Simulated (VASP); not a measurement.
## GaSb: single point with PBE

GaSb:

```
Ga Sb
1.0
    -2.89500    2.89500    1.39140
     2.89500   -2.89500    1.39140
     2.89500    2.89500   -1.39140
Ga Sb
1 1
Direct
  0.25000 0.75000 0.50000
  0.00000 0.00000 0.00000
```

```
Program                : VASP 6.6.1
Task                   : single point
Functional             : PBE
Potentials or basis    : VASP PAW PBE potentials, release 64 (Ga_d, Sb)
Cutoff                 : 520 eV
k mesh                 : 16 × 16 × 16
Occupations            : gaussian, width 0.15 eV
Spin                   : no spin polarisation
Dipole correction      : no
Further INCAR settings : ALGO = Normal; EDIFF = 1e-06; NBANDS = 16
```

```
Pressure               : 4.3 GPa
Band gap on the k mesh : zero (bands 9 and 10 overlap by 3.41 eV)
```

Stress tensor (GPa, compression positive):
```
-0.59  0.00  0.00
 0.00 -0.59  0.00
 0.00  0.00 14.04
```

Levels at points of the mesh, in eV from the Fermi level:
```tsv
k point	band 6	band 7	band 8	band 9	band 10	band 11	band 12	band 13
(0.00, 0.00, 0.00)	-12.39	-4.63	-2.69	-2.69	2.78	5.72	5.72	8.33
(0.50, 0.00, 0.00)	-7.13	-5.50	-2.51	-1.35	-0.60	2.75	3.20	5.02
(0.50, 0.50, 0.00)	-11.31	-8.38	-1.07	0.60	1.03	1.05	7.94	10.10
(0.50, 0.50, 0.50)	-10.49	-6.68	-5.30	-5.30	7.28	8.27	8.27	8.73
```

Run time: 61 s on 1 thread of Intel(R) Xeon(R) 6975P-C (Granite Rapids), on a shared host, peak memory 0.39 GiB.

Caveat: the stress differs along the axes, from -1 to 14 GPa; spin-orbit coupling is left out, which moves the levels of the heavy elements.
